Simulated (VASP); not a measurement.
Wanted: the native input for a VASP 6.6.1 run.

```yaml
Task: single point
Functional: PBEsol
Potentials_or_basis: VASP PAW PBE potentials, release 64 (As, Ra_sv, Pd)
Cutoff: 520 eV
k_mesh: 8 × 8 × 6
Occupations: gaussian, width 0.05 eV
Spin: no spin polarisation
Dipole_correction: no
Further_INCAR_settings: ALGO = Normal; EDIFF = 1e-07; NBANDS = 20
```

The structure of RaAsPd lies in POSCAR:

```
RaAsPd
1.0
    4.3442803707     -0.0000000001      0.0000000000
   -2.1721401853      3.7622571622      0.0000000000
    0.0000000000      0.0000000000      4.8737084392
As Ra Pd
1 1 1
Direct
    0.6666666667      0.3333333333      0.5000000000
    0.0000000000      0.0000000000      0.0000000000
    0.3333333333      0.6666666667      0.5000000000
```

One way to write it, as run:

INCAR

```
PREC     = Accurate       # precision mode
ENCUT    = 520            # plane-wave cutoff, eV
EDIFF    = 1E-7           # SCF threshold, eV
ISMEAR   = 0              # smearing method
SIGMA    = 0.05           # smearing width, eV
LREAL    = F              # projectors in reciprocal space
LASPH    = T              # aspherical terms in the spheres
NELM     = 100            # most SCF steps
ALGO     = Normal         # electronic algorithm
ISIF     = 2              # what is computed and relaxed
LWAVE    = F              # write WAVECAR
LCHARG   = T              # write CHGCAR
GGA      = PS             # functional
LELF     = T              # ELF
LVHAR    = T            
NBANDS   = 20             # bands
```

KPOINTS

```
regular mesh
0
Gamma
  8 8 6
```

Potentials or basis: VASP PAW PBE potentials, release 64 (As, Ra_sv, Pd).

Command:

```console
$ cat potpaw_PBE.64/As/POTCAR potpaw_PBE.64/Ra_sv/POTCAR potpaw_PBE.64/Pd/POTCAR > POTCAR
$ mpirun -np 1 vasp_std > vasp.out
```

Results of the run:

The pressure is 0.2 GPa and the band gap on the k mesh is zero (an odd number of electrons rules out a gap without spin polarisation).

Caveat: the PAW data sets were made with another functional, which shifts forces and pressure a little; spin-orbit coupling is left out, which moves the levels of the heavy elements.

Wall time 72 s on 1 thread of Intel(R) Xeon(R) Platinum 8488C (Sapphire Rapids), on a shared host, peak memory 0.25 GiB.
